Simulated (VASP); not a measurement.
# PbS (P1) in VASP: single point with PBEsol

Aim: the single point of PbS with PBEsol.

All numbers are computed with VASP 6.6.1; they aren't measurements. Logs are shortened: lines on timing, memory, paths and dates and some standing lists are left out, and cuts for length are marked.

## (1) The cell of the first run

The typed cell holds 4 atoms: a = 6.123 Å, b = 6.198 Å, c = 4.100 Å, α = 90.45°, β = 87.19°, γ = 141.71°.

## (2) Single point, PBEsol (atoms moved at random and the cell strained at random)

File INCAR:

```
PREC = Accurate
ENCUT = 500
EDIFF = 1E-6
ISMEAR = 0
SIGMA = 0.02
LREAL = False
LASPH = True
NELM = 120
ALGO = Normal
ISIF = 2
LWAVE = False
LCHARG = False
GGA = PS
NBANDS = 28
GGA_COMPAT = False
```

File KPOINTS:

```
Automatic mesh
0
Gamma
  8 8 6
```

File POSCAR:

```
PbS
1.0
    1.9610391835     -5.7983456650      0.1499314280
    2.0782289502      5.8390295397     -0.0251342663
    0.1283796282     -0.0625208789      4.0973214204
Pb S
2 2
Direct
    0.8497783128      0.1085332391      0.7414986512
    0.1049253349      0.8374627779      0.2612167329
    0.6664872342      0.4018604740      0.7380424954
    0.3788091181      0.6521435089      0.2592421206
```

Potentials or basis: VASP PAW PBE potentials, release 64 (Pb_d, S).

On the command line:

```
$ cat potpaw_PBE.64/Pb_d/POTCAR potpaw_PBE.64/S/POTCAR > POTCAR
$ mpirun -np 1 vasp_std > vasp.out
```

OUTCAR:

```text
PREC = Accurate
   ENCUT = 500
   EDIFF = 1E-6
   ISMEAR = 0
   LREAL = False
   LASPH = True
   NELM = 120
   ISIF = 2
   GGA = PS

 ion  position               nearest neighbor table
   1  0.850  0.109  0.741-   4 2.74   3 2.79   4 2.81   4 2.85   4 3.13   2 3.59   2 3.78   2 3.90
                             2 3.94   2 4.04   2 4.06
   2  0.105  0.837  0.261-   3 2.55   4 2.67   3 2.86   3 3.03   3 3.09   1 3.59   1 3.78   1 3.90
                             1 3.94   1 4.04   1 4.06
   3  0.666  0.402  0.738-   2 2.55   1 2.79   2 2.86   2 3.03   2 3.09
   4  0.379  0.652  0.259-   2 2.67   1 2.74   1 2.81   1 2.85   1 3.13

  LATTYP: Found a triclinic cell.
 ALAT       =     6.1228234143
 B/A-ratio  =     1.0122613488
 C/A-ratio  =     0.6695945027
 COS(alpha) =     0.0079197410
 COS(beta)  =     0.0489432130
 COS(gamma) =     0.7848765601

  Lattice vectors:

 A1 = (  -1.9610391835,   5.7983456650,  -0.1499314280)
 A2 = (   2.0782289502,   5.8390295397,  -0.0251342663)
 A3 = (  -0.1283796282,   0.0625208789,  -4.0973214204)

Analysis of symmetry for initial positions (statically):
=====================================================================
 Subroutine PRICEL returns:
 Original cell was already a primitive cell.

 Routine SETGRP: Setting up the symmetry group for a
 triclinic supercell.

 Subroutine GETGRP returns: Found  1 space group operations
 (whereof  1 operations were pure point group operations)
 out of a pool of  2 trial point group operations.

The static configuration has the point symmetry C_1 .

Analysis of symmetry for dynamics (positions and initial velocities):
=====================================================================
 Subroutine PRICEL returns:
 Original cell was already a primitive cell.

 Routine SETGRP: Setting up the symmetry group for a
 triclinic supercell.

 Subroutine GETGRP returns: Found  1 space group operations
 (whereof  1 operations were pure point group operations)
 out of a pool of  2 trial point group operations.

The dynamic configuration has the point symmetry C_1 .

 Subroutine INISYM returns: Found  1 space group operations
 (whereof  1 operations are pure point group operations),
 and found     1 'primitive' translations

[... 92 lines left out ...]
   ISPIN  =      1    spin polarized calculation?
   LNONCOLLINEAR =      F non collinear calculations
   LSORBIT =      F    spin-orbit coupling
   LASPH  =      T    aspherical Exc in radial PAW
   ENCUT  =  500.0 eV  36.75 Ry    6.06 a.u.  11.16 11.30  7.47*2*pi/ulx,y,z
   NELM   =    120;   NELMIN=  2; NELMDL= -5     # of ELM steps
   EDIFF  = 0.1E-05   stopping-criterion for ELM
   LREAL  =      F    real-space projection
   EDIFFG = 0.1E-04   stopping-criterion for IOM
   NSW    =      0    number of steps for IOM
   IBRION =     -1    ionic relax: 0-MD 1-quasi-New 2-CG
   NFREE  =      0    steps in history (QN), initial steepest desc. (CG)
   ISIF   =      2    stress and relaxation
   ISYM   =      2    0-nonsym 1-usesym 2-fastsym
   POTIM  = 0.5000    time-step for ionic-motion
   TEBEG  =    0.0;   TEEND  =   0.0 temperature during run
   PSTRESS=    0.0 pullay stress
   NELECT =      40.0000    total number of electrons
   NUPDOWN=      -1.0000    fix difference up-down
   EMIN   =  10.00;   EMAX   =-10.00  energy-range for DOS
   EFERMI =   0.00;   METHOD = LEGACY
   ISMEAR =     0;   SIGMA  =   0.02  broadening in eV -4-tet -1-fermi 0-gaus
   EFERMI_NEDOS =   21; number of points for ismear=-14 and -15
   IALGO  =     38    algorithm
   IMIX   =      4    mixing-type and parameters
     AMIX     =   0.40;   BMIX     =  1.00
     AMIX_MAG =   1.60;   BMIX_MAG =  1.00
  volume/ion in A,a.u.               =      24.04       162.25
  Fermi-wavevector in a.u.,A,eV,Ry     =   1.222011  2.309266 20.317729  1.493311
  Thomas-Fermi vector in A             =   2.357173
   LORBIT       =      0    0 simple, 1 ext, 2 COOP (PROOUT), +10 PAW based schemes
   GGA     = PS    functional components
   LHFCALC =     F    Hartree Fock is set to
   AEXX    =    0.0000 exact exchange contribution
   IVDW    =     0    specifies the selected vdW correction
   LEPSILON=     F    determine dielectric tensor
   LRPA    =     F    only Hartree local field effects (RPA)
 non-spin polarized calculation
 Gauss-broadening in eV      SIGMA  =   0.02
  energy-cutoff  :      500.00
  volume of cell :       96.17
 maximum number of plane-waves:      2462
 NGX is ok and might be reduce to    48

 number of electron      40.0000004 magnetization

 Free energy of the ion-electron system (eV)
  ---------------------------------------------------
  ext. energy  EPLUGINS =         0.00000000
  ---------------------------------------------------
  free energy    TOTEN  =       -18.43437713 eV

  energy without entropy =      -18.43437713  energy(sigma->0) =      -18.43437713

 E-fermi :   6.5033     XC(G=0): -10.2812

 val. band max:        6.4098272936   @ k =   0.0000  -0.0000   0.5000
 cond. band min:       7.0452355883   @ k =   0.3750   0.3750   0.0000
 fundamental gap:      0.6354082947
 Fermi energy:         6.5032557751

 k-point     1 :       0.0000    0.0000    0.0000
  band No.  band energies     occupation
      1     -10.4670      2.00000
      2     -10.3119      2.00000
      3     -10.2896      2.00000
      4     -10.2692      2.00000
      5     -10.2494      2.00000
      6     -10.2248      2.00000
[... 733 lines left out ...]
     27      13.8697      0.00000
     28      14.8048      0.00000

 [... further k-points ...]

------------------------ aborting loop because EDIFF is reached ----------------------------------------

  FORCE on cell =-STRESS in cart. coord.  units (eV):
  Direction    XX          YY          ZZ          XY          YZ          ZX
  --------------------------------------------------------------------------------------
  -------------------------------------------------------------------------------------
  Total        4.1719551      0.4078309      4.6921718     -0.1989791      0.5137100     -3.7384969
  in kB       69.5010080      6.7940942     78.1673494     -3.3148120      8.5579451    -62.2799853
  external PRESSURE =      51.4874839 kB  Pullay stress =       0.0000000 kB

 VOLUME and BASIS-vectors are now :
 -----------------------------------------------------------------------------
  energy-cutoff  :      500.00
  volume of cell :       96.17
      direct lattice vectors                 reciprocal lattice vectors
     1.961039184 -5.798345665  0.149931428     0.248744265 -0.088572491 -0.009145323
     2.078228950  5.839029540 -0.025134266     0.246929879  0.083346158 -0.006465173
     0.128379628 -0.062520879  4.097321420    -0.007587440  0.003752365  0.244356879

 POSITION                                       TOTAL-FORCE (eV/Angst)
 -----------------------------------------------------------------------------------
      1.98720     -4.33994      3.16284         0.194956     -0.104534      0.020565
      1.97974      4.26525      1.06497         0.697077      0.435799     -0.660842
      2.23692     -1.56419      3.11382        -0.846053     -0.331737      0.760775
      2.13144      1.59521      1.10260        -0.045979      0.000472     -0.120498
 -----------------------------------------------------------------------------------
    total drift:                                0.001287      0.000192     -0.000365

  FREE ENERGIE OF THE ION-ELECTRON SYSTEM (eV)
  ---------------------------------------------------
  free  energy   TOTEN  =       -18.4343771319 eV

  energy  without entropy=      -18.4343771319  energy(sigma->0) =      -18.43437713
```

Wall time 10 min (1 thread of Oxide Virtual Turin-like, shared host); peak memory 0.5 GiB.

What came out:

| Property | Result |
| --- | --- |
| Free energy | -18.4344 eV |
| Pressure | 5.1 GPa |
| Largest force | 1.185 eV/Å |
| Band gap on the k mesh | 0.64 eV (least direct gap 1.03 eV) |

Forces in eV/Å, atoms in the order of the input:
```
Pb   0.195 -0.105  0.021
Pb   0.697  0.436 -0.661
S   -0.846 -0.332  0.761
S   -0.046  0.000 -0.120
```

Levels at points of the mesh, in eV from the valence-band top:
```
           k point  band 16  band 17  band 18  band 19  band 20  band 21  band 22  band 23  band 24  band 25
(0.00, 0.00, 0.00)    -3.91    -2.96    -2.74    -2.13    -1.11     3.56     3.90     4.90     5.08     5.70
(0.50, 0.00, 0.00)    -2.77    -2.16    -1.86    -0.54    -0.12     1.17     1.27     2.12     2.54     2.91
(0.00, 0.50, 0.00)    -2.50    -2.20    -1.81    -0.50    -0.28     1.09     1.28     1.86     2.17     3.24
(0.50, 0.50, 0.00)    -3.08    -2.99    -2.44    -1.92    -1.51     0.95     3.72     4.04     4.50     5.70
(0.00, 0.00, 0.50)    -3.42    -1.92    -1.84    -0.32     0.00     1.18     1.38     2.27     2.83     4.08
(0.50, 0.00, 0.50)    -5.03    -4.39    -4.16    -2.27    -1.76     2.50     3.28     5.13     5.47     5.77
(0.00, 0.50, 0.50)    -5.01    -4.32    -4.15    -2.17    -1.97     2.09     3.38     5.19     5.42     6.02
(0.50, 0.50, 0.50)    -1.99    -1.96    -1.63    -0.71    -0.50     1.01     1.07     2.66     2.73     3.00
```

Caveat: the cell differs from its parent crystal (atoms moved at random and the cell strained at random); the stress differs along the axes, from 1 to 8 GPa; the PAW data sets were made with another functional, which shifts forces and pressure a little; spin-orbit coupling is left out, which moves the levels of the heavy elements. A k mesh can miss the band edges.
